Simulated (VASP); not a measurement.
# Si2W (I4/mmm) in VASP: elastic constants with PBEsol

Aim: the elastic constants of Si2W with PBEsol.

Program: VASP 6.6.1. These are calculated values, not measurements. Logs are shortened: lines on timing, memory, paths and dates and some standing lists are left out, and cuts for length are marked.

### Step 1. The cell of the first run

It takes space group I4/mmm (No. 139, tetragonal). Conventional cell: a = 3.214 Å, b = 3.214 Å, c = 7.830 Å, α = 90.00°, β = 90.00°, γ = 90.00°. Within 3.4 Å of W (site symmetry 4/mmm) lie 10 Si at 2.62 Å and 4 W at 3.21 Å. Within 3.4 Å of Si (site symmetry 4mm) lie 9 Si at 2.59 to 3.21 Å and 5 W at 2.62 Å.

### Step 2. Elastic constants, PBEsol

Input file INCAR:

```
SYSTEM = Si2W
ALGO = Normal
EDIFF = 1E-8
ENCUT = 600
GGA = PS
IBRION = 6
ISIF = 3
ISMEAR = -1
LASPH = .True.
LCHARG = .True.
LREAL = .False.
LWAVE = .False.
NELM = 80
NFREE = 2
NSW = 1
POTIM = 0.015
PREC = Accurate
SIGMA = 0.05
```

Input file KPOINTS:

```
k-points
0
Gamma
  9 9 9
  0 0 0
```

Input file POSCAR:

```
Si2W
1.0
   -1.6069000000      1.6069000000      3.9149500000
    1.6069000000     -1.6069000000      3.9149500000
    1.6069000000      1.6069000000     -3.9149500000
W Si
1 2
Direct
    0.0000000000      0.0000000000      0.0000000000
    0.6653000000      0.6653000000      0.0000000000
    0.3347000000      0.3347000000      0.0000000000
```

Potentials or basis: VASP PAW PBE potentials, release 64 (W_sv, Si).

Run with:

```console
$ cat potpaw_PBE.64/W_sv/POTCAR potpaw_PBE.64/Si/POTCAR > POTCAR
$ mpirun -np 1 vasp_std > vasp.out
```

OUTCAR:

```text
SYSTEM = Si2W
   EDIFF = 1E-8
   ENCUT = 600
   GGA = PS
   IBRION = 6
   ISIF = 3
   ISMEAR = -1
   LASPH = .True.
   LREAL = .False.
   NELM = 80
   NFREE = 2
   NSW = 1
   POTIM = 0.015
   PREC = Accurate

 ion  position               nearest neighbor table
   1  0.000  0.000  0.000-   2 2.62   2 2.62   2 2.62   3 2.62   2 2.62   3 2.62   3 2.62   3 2.62
                             2 2.62   3 2.62
   2  0.665  0.665  0.000-   3 2.59   1 2.62   1 2.62   1 2.62   1 2.62   1 2.62   3 2.63   3 2.63
                             3 2.63   3 2.63
   3  0.335  0.335  0.000-   2 2.59   1 2.62   1 2.62   1 2.62   1 2.62   1 2.62   2 2.63   2 2.63
                             2 2.63   2 2.63

  LATTYP: Found a body centered tetragonal cell.
 ALAT       =     3.2138000000
 C/A-ratio  =     2.4363370465

  Lattice vectors:

 A1 = (  -1.6069000000,   1.6069000000,   3.9149500000)
 A2 = (   1.6069000000,  -1.6069000000,   3.9149500000)
 A3 = (   1.6069000000,   1.6069000000,  -3.9149500000)

Analysis of symmetry for initial positions (statically):
=====================================================================
 Subroutine PRICEL returns:
 Original cell was already a primitive cell.

 Routine SETGRP: Setting up the symmetry group for a
 body centered tetragonal supercell.

 Subroutine GETGRP returns: Found 16 space group operations
 (whereof 16 operations were pure point group operations)
 out of a pool of 16 trial point group operations.

The static configuration has the point symmetry D_4h.

Analysis of symmetry for dynamics (positions and initial velocities):
=====================================================================
 Subroutine PRICEL returns:
 Original cell was already a primitive cell.

 Routine SETGRP: Setting up the symmetry group for a
 body centered tetragonal supercell.

 Subroutine GETGRP returns: Found 16 space group operations
 (whereof 16 operations were pure point group operations)
 out of a pool of 16 trial point group operations.

The dynamic configuration has the point symmetry D_4h.

 Subroutine INISYM returns: Found 16 space group operations
 (whereof 16 operations are pure point group operations),
 and found     1 'primitive' translations

----------------------------------------------------------------------------------------

                                     Primitive cell

  volume of cell :      40.4356

  direct lattice vectors                    reciprocal lattice vectors
    -1.606900000  1.606900000  3.914950000     0.000000000  0.311158131  0.127715552
     1.606900000 -1.606900000  3.914950000     0.311158131  0.000000000  0.127715552
     1.606900000  1.606900000 -3.914950000     0.311158131  0.311158131  0.000000000

  length of vectors
     4.526708376  4.526708376  4.526708376     0.336348992  0.336348992  0.440044048

  position of ions in fractional coordinates (direct lattice)
     0.000000000  0.000000000  0.000000000
     0.665300000  0.665300000  0.000000000
     0.334700000  0.334700000  0.000000000

  ion indices of the primitive-cell ions
   primitive index   ion index
                 1           1
                 2           2
                 3           3

----------------------------------------------------------------------------------------

 KPOINTS: k-points

Automatic generation of k-mesh.
 Grid dimensions read from file:
 generate k-points for:    9    9    9

 Generating k-lattice:

  Cartesian coordinates                     Fractional coordinates (reciprocal lattice)
     0.000000000  0.034573126  0.014190617     0.111111111  0.000000000  0.000000000
     0.034573126  0.000000000  0.014190617     0.000000000  0.111111111  0.000000000
     0.034573126  0.034573126  0.000000000     0.000000000  0.000000000  0.111111111

  Length of vectors
     0.037372110  0.037372110  0.048893783

  Shift w.r.t. Gamma in fractional coordinates (k-lattice)
     0.000000000  0.000000000  0.000000000

 Subroutine IBZKPT returns following result:
[... 72 lines left out ...]
  Thomas-Fermi vector in A             =   2.465099
   LORBIT       =      0    0 simple, 1 ext, 2 COOP (PROOUT), +10 PAW based schemes
   GGA     = PS    functional components
   LHFCALC =     F    Hartree Fock is set to
   AEXX    =    0.0000 exact exchange contribution
   IVDW    =     0    specifies the selected vdW correction
   LEPSILON=     F    determine dielectric tensor
   LRPA    =     F    only Hartree local field effects (RPA)
 finite differences with symmetry
 non-spin polarized calculation
  energy-cutoff  :      600.00
  volume of cell :       40.44
 maximum number of plane-waves:      1372
   NGX = 19   NGY = 19   NGZ = 19

--------------------------------------- Ionic step        1  -------------------------------------------

 number of electron      21.9999999 magnetization

 Free energy of the ion-electron system (eV)
  ---------------------------------------------------
  ext. energy  EPLUGINS =         0.00000000
  ---------------------------------------------------
  free energy    TOTEN  =       -26.63783214 eV

  energy without entropy =      -26.63495097  energy(sigma->0) =      -26.63639155

------------------------ aborting loop because EDIFF is reached ----------------------------------------

  FORCE on cell =-STRESS in cart. coord.  units (eV):
  Direction    XX          YY          ZZ          XY          YZ          ZX
  --------------------------------------------------------------------------------------
  -------------------------------------------------------------------------------------
  Total       -0.4158351     -0.4158351     -0.3726171      0.0000000     -0.0000000      0.0000000
  in kB      -16.4766091    -16.4766091    -14.7641845      0.0000000     -0.0000000      0.0000000
  external PRESSURE =     -15.9058009 kB  Pullay stress =       0.0000000 kB
[... 92 lines left out ...]
  FREE ENERGIE OF THE ION-ELECTRON SYSTEM (eV)
  ---------------------------------------------------
  free  energy   TOTEN  =       -26.6315302690 eV

  energy  without entropy=      -26.6287299589  energy(sigma->0) =      -26.63013011

[... ionic steps 4 to 18 ...]

--------------------------------------- Ionic step       19  -------------------------------------------

 number of electron      21.9999999 magnetization

------------------------ aborting loop because EDIFF is reached ----------------------------------------
[... 69 lines left out ...]
--------------------------------------- Ionic step       21  -------------------------------------------

 number of electron      21.9999999 magnetization

 Free energy of the ion-electron system (eV)
  ---------------------------------------------------
  ext. energy  EPLUGINS =         0.00000000
  ---------------------------------------------------
  free energy    TOTEN  =       -26.63637412 eV

  energy without entropy =      -26.63349736  energy(sigma->0) =      -26.63493574

 E-fermi :  11.7643     XC(G=0): -12.6051

 val. band max:       11.7136450322   @ k =  -0.2222  -0.3333   0.2222
 cond. band min:      11.9596568011   @ k =  -0.4444   0.4444   0.3333
 fundamental gap:      0.2460117689
 Fermi energy:        11.7642652360

 k-point     1 :       0.0000    0.0000    0.0000
  band No.  band energies     occupation
      1     -61.9435      2.00000
      2     -26.2058      2.00000
      3     -26.1899      2.00000
      4     -26.1899      2.00000
      5      -2.2042      2.00000
      6       4.9729      2.00000
      7       8.1426      2.00000
      8       8.4794      2.00000
      9       9.0386      2.00000
     10       9.0386      2.00000
     11      12.4441      0.00000
     12      14.6552      0.00000
     13      14.8010      0.00000
     14      14.8902      0.00000
[... 401 lines left out ...]
      2     -26.3734      2.00000
      3     -26.3717      2.00000
      4     -26.1680      2.00000
      5       2.3552      2.00000
      6       4.2469      2.00000
      7       5.8841      2.00000
      8       6.5970      2.00000
      9       7.4978      2.00000
     10       8.7070      2.00000
     11       9.7372      2.00000
     12      13.8026      0.00000
     13      14.3461      0.00000
     14      15.2471      0.00000
     15      16.2180      0.00000

 [... further k-points ...]

------------------------ aborting loop because EDIFF is reached ----------------------------------------

  FORCE on cell =-STRESS in cart. coord.  units (eV):
  Direction    XX          YY          ZZ          XY          YZ          ZX
  --------------------------------------------------------------------------------------
  -------------------------------------------------------------------------------------
  Total       -0.3779518     -0.3779518     -0.3159589      0.0000000     -0.0000000      0.0000000
  in kB      -14.9755622    -14.9755622    -12.5192214      0.0000000     -0.0000000      0.0000000
  external PRESSURE =     -14.1567820 kB  Pullay stress =       0.0000000 kB
[... 18 lines left out ...]
  FREE ENERGIE OF THE ION-ELECTRON SYSTEM (eV)
  ---------------------------------------------------
  free  energy   TOTEN  =       -26.6363741245 eV

  energy  without entropy=      -26.6334973594  energy(sigma->0) =      -26.63493574

 INTERNAL STRAIN TENSORS FROM STRAINED CELLS
 ============================================

 INTERNAL STRAIN TENSOR FOR ION    1 for displacements in x,y,z  (eV/Angst):
          X           Y           Z          XY          YZ          ZX
  --------------------------------------------------------------------------------
  x     0.00000     0.00000     0.00000    -0.00000     0.00000    -0.00000
  y     0.00000     0.00000     0.00000    -0.00000    -0.00000     0.00000
  z    -0.00000    -0.00000     0.00000    -0.00000     0.00000    -0.00000

 INTERNAL STRAIN TENSORS FROM DISPLACED ATOMS
 ============================================

 INTERNAL STRAIN TENSOR FOR ION    1 for displacements in x,y,z  (eV/Angst):
          X           Y           Z          XY          YZ          ZX
  --------------------------------------------------------------------------------
  x     0.00000     0.00000     0.00000     0.00000     0.00000     0.00000
  y     0.00000     0.00000     0.00000     0.00000     0.00000     0.00000
  z     0.00000     0.00000     0.00000     0.00000     0.00000     0.00000

 INTERNAL STRAIN TENSOR FOR ION    3 for displacements in x,y,z  (eV/Angst):
          X           Y           Z          XY          YZ          ZX
  --------------------------------------------------------------------------------
  x     0.00000     0.00000     0.00000     0.00000     0.00000     1.35197
  y    -0.00000    -0.00000    -0.00000     0.00000     1.35197     0.00000
  z     2.37613     2.37613     3.23435     0.00000     0.00000     0.00000

 Eigenvectors and eigenvalues of the dynamical matrix
 ----------------------------------------------------

   1 f  =   13.293657 THz    83.526513 2PiTHz  443.428679 cm-1    54.978125 meV
             X         Y         Z           dx          dy          dz
      0.000000  0.000000  0.000000    -0.000000    0.000000    0.000000
      0.000000  0.000000  5.209232    -0.000000    0.000000    0.707107
      0.000000  0.000000  2.620668     0.000000   -0.000000   -0.707107
[... 43 lines left out ...]
   9 f/i=    0.000694 THz     0.004359 2PiTHz    0.023140 cm-1     0.002869 meV
             X         Y         Z           dx          dy          dz
      0.000000  0.000000  0.000000     0.861306   -0.155092    0.000000
      0.000000  0.000000  5.209232     0.336709   -0.060630   -0.000000
      0.000000  0.000000  2.620668     0.336709   -0.060630   -0.000000

--------------------------------------------------------------------------------------------------------

 ELASTIC MODULI CONTR FROM IONIC RELAXATION (kBar)
 Direction    XX          YY          ZZ          XY          YZ          ZX
 --------------------------------------------------------------------------------
 XX         -22.0320    -22.0320    -29.9896      0.0000     -0.0000     -0.0000
 YY         -22.0320    -22.0320    -29.9896      0.0000     -0.0000     -0.0000
 ZZ         -29.9896    -29.9896    -40.8214      0.0000     -0.0000     -0.0000
 XY           0.0000      0.0000      0.0000      0.0000      0.0000      0.0000
 YZ          -0.0000     -0.0000     -0.0000      0.0000    -12.4956      0.0000
 ZX          -0.0000     -0.0000     -0.0000      0.0000      0.0000    -12.4956
 --------------------------------------------------------------------------------

 TOTAL ELASTIC MODULI (kBar)
 Direction    XX          YY          ZZ          XY          YZ          ZX
 --------------------------------------------------------------------------------
 XX        4297.5534   1271.4969    964.9705      0.0000     -0.0000     -0.0000
 YY        1271.4969   4297.5534    964.9705      0.0000     -0.0000     -0.0000
 ZZ         964.9705    964.9705   5517.7110      0.0000     -0.0000     -0.0000
 XY           0.0000      0.0000      0.0000   2055.3261      0.0000      0.0000
 YZ          -0.0000     -0.0000     -0.0000      0.0000   2048.7929      0.0000
 ZX          -0.0000     -0.0000     -0.0000      0.0000      0.0000   2048.7929
 --------------------------------------------------------------------------------
```

Wall time 20 min (1 thread of AMD EPYC 9R45 (Zen 5), shared host); peak memory 0.38 GiB.

Results:

- Voigt bulk modulus: 226 GPa
- Highest phonon frequency at Γ: 443 cm⁻¹

Phonon frequencies in cm⁻¹ (negative: imaginary):
```
              q point                    frequencies
(0.000, 0.000, 0.000)  0 0 0 258 258 302 335 335 443
```

Elastic tensor in Voigt notation (GPa, in the Cartesian axes of the cell as first typed):
```
428 126  95   0   0   0
126 428  95   0   0   0
 95  95 550   0   0   0
  0   0   0 205   0   0
  0   0   0   0 205   0
  0   0   0   0   0 206
```

Clamped-ion elastic tensor (GPa):
```
430 128  98   0   0   0
128 430  98   0   0   0
 98  98 554   0   0   0
  0   0   0 206   0   0
  0   0   0   0 206   0
  0   0   0   0   0 206
```

Note on the elastic constants: the cell is under a tension of 1.6 GPa (a pressure of −1.6 GPa), the mean of the first three numbers on the first "in kB" line of OUTCAR. By convention, VASP's IBRION = 6 tables give the curvature of the energy in logarithmic strain, while the moduli and stability follow from the slopes of stress against strain. In a stressed cell the two differ by the pressure in the nine constants of the upper-left block (C11, C12, …, C33). So 1.6 GPa was taken from those nine, and the others, such as C44, are unchanged. That makes C11 428 GPa in place of 430, and the Voigt bulk modulus 226 GPa in place of 228. The table in the OUTCAR excerpt is as VASP printed it.

Caveat: the cell is under stress, which shifts elastic constants; the PAW data sets were made with another functional, which shifts forces and pressure a little; spin-orbit coupling is left out, which moves the levels of the heavy elements.
